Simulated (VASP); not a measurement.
# MnAs (F-43m) in VASP: single point with PBEsol

Aim: the single point of MnAs with PBEsol.

All numbers are computed with VASP 6.6.1; they aren't measurements. Logs are shortened: lines on timing, memory, paths and dates and some standing lists are left out, and cuts for length are marked.

### Step 1. The cell of the first run

It takes space group F-43m (No. 216, cubic). The conventional cell has a = 5.796 Å, b = 5.796 Å, c = 5.796 Å, α = 90.00°, β = 90.00°, γ = 90.00°. Within 3.3 Å of Mn (site symmetry -43m) lie 4 As at 2.51 Å. As (site symmetry -43m) has 4 Mn at 2.51 Å within 3.3 Å.

### Step 2. Single point, PBEsol, collinear spin, ferromagnetic start

INCAR

```
SYSTEM = MnAs
PREC = Accurate ; ENCUT = 500
EDIFF = 1E-6 ; ISMEAR = 0
SIGMA = 0.1 ; LREAL = .FALSE.
LASPH = .TRUE. ; NELM = 200
ALGO = Normal ; ISIF = 2
LWAVE = .FALSE. ; LCHARG = .FALSE.
ISPIN = 2 ; MAGMOM = 4 0
LORBIT = 11 ; LMAXMIX = 4
GGA = PS ; NBANDS = 20
GGA_COMPAT = .FALSE.
```

KPOINTS

```
regular mesh
0
G
  6 6 6
  0 0 0
```

POSCAR

```
MnAs
1.0
    0.0000000000      2.8981150770      2.8981150770
    2.8981150770      0.0000000000      2.8981150770
    2.8981150770      2.8981150770      0.0000000000
Mn As
1 1
Direct
    0.0000000000      0.0000000000      0.0000000000
    0.7500000000      0.7500000000      0.7500000000
```

Potentials or basis: VASP PAW PBE potentials, release 64 (Mn_pv, As).

Launch:

```sh
$ cat potpaw_PBE.64/Mn_pv/POTCAR potpaw_PBE.64/As/POTCAR > POTCAR
$ mpirun -np 1 vasp_std > vasp.out
```

OUTCAR:

```text
SYSTEM = MnAs
   PREC = Accurate
   ENCUT = 500
   EDIFF = 1E-6
   ISMEAR = 0
   LREAL = .FALSE.
   LASPH = .TRUE.
   NELM = 200
   ISIF = 2
   ISPIN = 2
   LORBIT = 11
   GGA = PS

 ion  position               nearest neighbor table
   1  0.000  0.000  0.000-   2 2.51   2 2.51   2 2.51   2 2.51
   2  0.750  0.750  0.750-   1 2.51   1 2.51   1 2.51   1 2.51

  LATTYP: Found a face centered cubic cell.
 ALAT       =     5.7962301540

  Lattice vectors:

 A1 = (   0.0000000000,   2.8981150770,   2.8981150770)
 A2 = (   2.8981150770,   0.0000000000,   2.8981150770)
 A3 = (   2.8981150770,   2.8981150770,   0.0000000000)

Analysis of symmetry for initial positions (statically):
=====================================================================
 Subroutine PRICEL returns:
 Original cell was already a primitive cell.

 Routine SETGRP: Setting up the symmetry group for a
 face centered cubic supercell.

 Subroutine GETGRP returns: Found 24 space group operations
 (whereof 24 operations were pure point group operations)
 out of a pool of 48 trial point group operations.

The static configuration has the point symmetry T_d .

Analysis of symmetry for dynamics (positions and initial velocities):
=====================================================================
 Subroutine PRICEL returns:
 Original cell was already a primitive cell.

 Routine SETGRP: Setting up the symmetry group for a
 face centered cubic supercell.

 Subroutine GETGRP returns: Found 24 space group operations
 (whereof 24 operations were pure point group operations)
 out of a pool of 48 trial point group operations.

The dynamic configuration has the point symmetry T_d .

Analysis of structural, dynamic, and magnetic symmetry:
=====================================================================
 Subroutine PRICEL returns:
 Original cell was already a primitive cell.

 Routine SETGRP: Setting up the symmetry group for a
 face centered cubic supercell.

 Subroutine GETGRP returns: Found 24 space group operations
 (whereof 24 operations were pure point group operations)
 out of a pool of 48 trial point group operations.

The overall configuration has the point symmetry T_d .

 Subroutine INISYM returns: Found 24 space group operations
 (whereof 24 operations are pure point group operations),
 and found     1 'primitive' translations

----------------------------------------------------------------------------------------

                                     Primitive cell

  volume of cell :      48.6829

  direct lattice vectors                    reciprocal lattice vectors
     0.000000000  2.898115077  2.898115077    -0.172525930  0.172525930  0.172525930
     2.898115077  0.000000000  2.898115077     0.172525930 -0.172525930  0.172525930
     2.898115077  2.898115077  0.000000000     0.172525930  0.172525930 -0.172525930

  length of vectors
     4.098553647  4.098553647  4.098553647     0.298823677  0.298823677  0.298823677

  position of ions in fractional coordinates (direct lattice)
     0.000000000  0.000000000  0.000000000
     0.750000000  0.750000000  0.750000000

  ion indices of the primitive-cell ions
   primitive index   ion index
                 1           1
                 2           2

----------------------------------------------------------------------------------------

 KPOINTS: regular mesh

Automatic generation of k-mesh.
 Grid dimensions read from file:
 generate k-points for:    6    6    6

 Generating k-lattice:

  Cartesian coordinates                     Fractional coordinates (reciprocal lattice)
    -0.028754322  0.028754322  0.028754322     0.166666667  0.000000000  0.000000000
     0.028754322 -0.028754322  0.028754322     0.000000000  0.166666667  0.000000000
     0.028754322  0.028754322 -0.028754322     0.000000000  0.000000000  0.166666667

  Length of vectors
     0.049803946  0.049803946  0.049803946

  Shift w.r.t. Gamma in fractional coordinates (k-lattice)
     0.000000000  0.000000000  0.000000000

 Subroutine IBZKPT returns following result:
 ===========================================

 Found     16 irreducible k-points:

 Following reciprocal coordinates:
            Coordinates               Weight
  0.000000  0.000000  0.000000      1.000000
  0.166667  0.000000  0.000000      8.000000
  0.333333  0.000000  0.000000      8.000000
  0.500000  0.000000  0.000000      4.000000
  0.166667  0.166667  0.000000      6.000000
  0.333333  0.166667  0.000000     24.000000
[... 8 lines left out ...]
 -0.333333  0.333333  0.166667     24.000000
 -0.333333  0.500000  0.166667     12.000000
   k-points           NKPTS =     16   k-points in BZ     NKDIM =     16   number of bands    NBANDS=     20
   number of dos      NEDOS =    301   number of ions     NIONS =      2
   total plane-waves  NPLWV =  27000
   dimension x,y,z NGX =    30 NGY =   30 NGZ =   30
   dimension x,y,z NGXF=    60 NGYF=   60 NGZF=   60
   ions per type =               1   1
   NGX,Y,Z   is equivalent  to a cutoff of  12.17, 12.17, 12.17 a.u.
   NGXF,Y,Z  is equivalent  to a cutoff of  24.34, 24.34, 24.34 a.u.
 SYSTEM =  MnAs
   PREC   = accura    normal or accurate (medium, high low for compatibility)
   ISTART =      0    job   : 0-new  1-cont  2-samecut
   ICHARG =      2    charge: 1-file 2-atom 10-const
   ISPIN  =      2    spin polarized calculation?
   LNONCOLLINEAR =      F non collinear calculations
   LSORBIT =      F    spin-orbit coupling
   LASPH  =      T    aspherical Exc in radial PAW
   ENCUT  =  500.0 eV  36.75 Ry    6.06 a.u.   7.47  7.47  7.47*2*pi/ulx,y,z
   NELM   =    200;   NELMIN=  2; NELMDL= -5     # of ELM steps
   EDIFF  = 0.1E-05   stopping-criterion for ELM
   LREAL  =      F    real-space projection
   EDIFFG = 0.1E-04   stopping-criterion for IOM
   NSW    =      0    number of steps for IOM
   IBRION =     -1    ionic relax: 0-MD 1-quasi-New 2-CG
   NFREE  =      0    steps in history (QN), initial steepest desc. (CG)
   ISIF   =      2    stress and relaxation
   ISYM   =      2    0-nonsym 1-usesym 2-fastsym
   POTIM  = 0.5000    time-step for ionic-motion
   TEBEG  =    0.0;   TEEND  =   0.0 temperature during run
   PSTRESS=    0.0 pullay stress
   NELECT =      18.0000    total number of electrons
   NUPDOWN=      -1.0000    fix difference up-down
   EMIN   =  10.00;   EMAX   =-10.00  energy-range for DOS
   EFERMI =   0.00;   METHOD = LEGACY
   ISMEAR =     0;   SIGMA  =   0.10  broadening in eV -4-tet -1-fermi 0-gaus
   EFERMI_NEDOS =   21; number of points for ismear=-14 and -15
   IALGO  =     38    algorithm
   IMIX   =      4    mixing-type and parameters
     AMIX     =   0.40;   BMIX     =  1.00
     AMIX_MAG =   1.60;   BMIX_MAG =  1.00
  volume/ion in A,a.u.               =      24.34       164.26
  Fermi-wavevector in a.u.,A,eV,Ry     =   1.175006  2.220439 18.784732  1.380639
  Thomas-Fermi vector in A             =   2.311394
   LORBIT       =     11    0 simple, 1 ext, 2 COOP (PROOUT), +10 PAW based schemes
   GGA     = PS    functional components
   LHFCALC =     F    Hartree Fock is set to
   AEXX    =    0.0000 exact exchange contribution
   IVDW    =     0    specifies the selected vdW correction
   LEPSILON=     F    determine dielectric tensor
   LRPA    =     F    only Hartree local field effects (RPA)
 spin polarized calculation
 Gauss-broadening in eV      SIGMA  =   0.10
  energy-cutoff  :      500.00
  volume of cell :       48.68
 maximum number of plane-waves:      1258
 NGX is ok and might be reduce to    30

 number of electron      18.0000009 magnetization       3.9588151

 Free energy of the ion-electron system (eV)
  ---------------------------------------------------
  ext. energy  EPLUGINS =         0.00000000
  ---------------------------------------------------
  free energy    TOTEN  =       -14.04634202 eV

  energy without entropy =      -14.04182109  energy(sigma->0) =      -14.04408156

 E-fermi :   3.2001     XC(G=0):  -9.4192

 val. band max:        3.0484284457   @ k =   0.5000   0.1667   0.0000
 cond. band min:       3.2368757977   @ k =  -0.3333   0.3333   0.0000
 fundamental gap:      0.1884473520
 Fermi energy:         3.2000733628

 spin component 1

 k-point     1 :       0.0000    0.0000    0.0000
  band No.  band energies     occupation
      1     -47.0763      1.00000
      2     -47.0763      1.00000
      3     -47.0763      1.00000
      4      -8.1206      1.00000
      5      -0.5660      1.00000
      6      -0.5660      1.00000
[... 12 lines left out ...]
     19      14.7517      0.00000
     20      15.1630      0.00000
[... 323 lines left out ...]
 k-point    16 :      -0.3333    0.5000    0.1667
  band No.  band energies     occupation
      1     -47.0783      1.00000
      2     -47.0774      1.00000
      3     -47.0771      1.00000
      4      -6.8057      1.00000
      5      -1.0960      1.00000
      6      -0.2168      1.00000
[... 12 lines left out ...]
     19      17.4120      0.00000
     20      17.5433      0.00000
 Fermi energy:         3.2000733628

 spin component 2

 k-point     1 :       0.0000    0.0000    0.0000
  band No.  band energies     occupation
      1     -43.0645      1.00000
      2     -43.0645      1.00000
      3     -43.0645      1.00000
      4      -8.0872      1.00000
      5       1.3621      1.00000
      6       1.3621      1.00000
[... 12 lines left out ...]
     19      15.4125      0.00000
     20      15.8111      0.00000
[... 323 lines left out ...]
 k-point    16 :      -0.3333    0.5000    0.1667
  band No.  band energies     occupation
      1     -43.0674      1.00000
      2     -43.0661      1.00000
      3     -43.0658      1.00000
      4      -6.8775      1.00000
      5      -0.2651      1.00000
      6       0.7796      1.00000
[... 12 lines left out ...]
     19      17.7577      0.00000
     20      17.9189      0.00000

------------------------ aborting loop because EDIFF is reached ----------------------------------------

  FORCE on cell =-STRESS in cart. coord.  units (eV):
  Direction    XX          YY          ZZ          XY          YZ          ZX
  --------------------------------------------------------------------------------------
  -------------------------------------------------------------------------------------
  Total       -1.6277350     -1.6277350     -1.6277350      0.0000000      0.0000000      0.0000000
  in kB      -53.5694789    -53.5694789    -53.5694789      0.0000000      0.0000000      0.0000000
  external PRESSURE =     -53.5694789 kB  Pullay stress =       0.0000000 kB

 VOLUME and BASIS-vectors are now :
 -----------------------------------------------------------------------------
  energy-cutoff  :      500.00
  volume of cell :       48.68
      direct lattice vectors                 reciprocal lattice vectors
     0.000000000  2.898115077  2.898115077    -0.172525930  0.172525930  0.172525930
     2.898115077  0.000000000  2.898115077     0.172525930 -0.172525930  0.172525930
     2.898115077  2.898115077  0.000000000     0.172525930  0.172525930 -0.172525930

 POSITION                                       TOTAL-FORCE (eV/Angst)
 -----------------------------------------------------------------------------------
      0.00000      0.00000      0.00000        -0.000000     -0.000000     -0.000000
      4.34717      4.34717      4.34717         0.000000      0.000000      0.000000
 -----------------------------------------------------------------------------------
    total drift:                                0.000000      0.000000     -0.000000

  FREE ENERGIE OF THE ION-ELECTRON SYSTEM (eV)
  ---------------------------------------------------
  free  energy   TOTEN  =       -14.0463420246 eV

  energy  without entropy=      -14.0418210942  energy(sigma->0) =      -14.04408156

 total charge

# of ion       s       p       d       tot
------------------------------------------
    1        0.315   6.206   4.909  11.430
    2        1.230   1.533   0.026   2.789
--------------------------------------------------
tot          1.545   7.739   4.935  14.219

 magnetization (x)

# of ion       s       p       d       tot
------------------------------------------
    1        0.058   0.041   3.738   3.837
    2        0.001  -0.175   0.016  -0.159
--------------------------------------------------
tot          0.059  -0.134   3.754   3.679
```

Wall time 34 s (1 thread of Intel Xeon Platinum 8375C at 2.90GHz (Ice Lake), shared host); peak memory 0.19 GiB.

What came out:

| Item | Value |
| --- | --- |
| Free energy | -14.0463 eV |
| Pressure | -5.4 GPa |
| Net moment | 3.96 μB per cell |
| Site moments | Mn +3.84; As -0.16 μB |
| Valence electrons inside the program's atomic spheres | Mn 11.43; As 2.79 |

Levels at points of the mesh, in eV from the Fermi level:
Spin up:
```csv
k point,band 7,band 8,band 9,band 10,band 11,band 12,band 13,band 14,band 15,band 16
"(0.00, 0.00, 0.00)",-3.77,-2.87,-2.87,2.23,2.23,2.23,2.51,6.16,6.16,6.16
"(0.50, 0.00, 0.00)",-3.60,-2.76,-2.76,-2.47,0.91,0.91,3.77,6.69,6.69,8.11
"(0.50, 0.50, 0.00)",-3.10,-2.72,-2.72,-2.22,-0.94,-0.94,3.23,4.56,11.47,12.01
```
Spin down:
```csv
k point,band 3,band 4,band 5,band 6,band 7,band 8,band 9,band 10,band 11,band 12
"(0.00, 0.00, 0.00)",-46.26,-11.29,-1.84,-1.84,-1.84,0.79,0.79,3.17,3.80,3.80
"(0.50, 0.00, 0.00)",-46.27,-10.39,-3.98,-1.69,-1.69,0.78,0.87,0.87,2.49,2.49
"(0.50, 0.50, 0.00)",-46.27,-10.08,-3.87,-1.68,-1.68,0.05,0.89,1.09,1.21,1.21
```

Caveat: the cell stands under tension; the PAW data sets were made with another functional, which shifts forces and pressure a little; a cell with one magnetic atom can't hold antiferromagnetic order, which such compounds often take.
